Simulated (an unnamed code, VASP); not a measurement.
## Two plane-wave programs on CdSb2C

```
Cd C Sb
1.0
     3.88361    0.00000    0.00000
    -1.94181    3.36331    0.00000
     0.00000    0.00000    7.38348
Cd C Sb
1 1 2
Direct
  0.33333 0.66667 0.03228
  0.66667 0.33333 0.50582
  0.33333 0.66667 0.41020
  0.66667 0.33333 0.80169
```

Alike in both runs: task single point; functional PBE; k mesh 12 × 12 × 4; occupations fermi-dirac, width 0.02 eV; no spin polarisation.

```csv
,VASP,unnamed code
version,VASP 6.6.1,unnamed code
potentials or method,"VASP PAW PBE potentials, release 64 (Cd, C, Sb)","plane waves, PAW"
plane-wave cutoff (eV),520,420
valence electrons in the cell,26,54
```

VASP gave:

| Item | Value |
| --- | --- |
| pressure (GPa) | 1.6 |
| traceless stress, the component that is largest in VASP (GPa) | 0.95 |
| rms of the force components (eV/Å) | 0.076 |

Question: What did the unnamed code give for the same quantities?

Answer: Pressure (GPa): 1.5; traceless stress, the component that is largest in VASP (GPa): 0.84; rms of the force components (eV/Å): 0.071.

Atom by atom the forces differ by 0.018 eV/Å (rms over components). The functional is the same, so the differences come from potentials, cutoffs and numerics. VASP's potentials hold 26 valence electrons a cell and the unnamed code's 54, so a difference there can come from the potentials and not from the codes.

Neither program's run includes spin-orbit coupling.
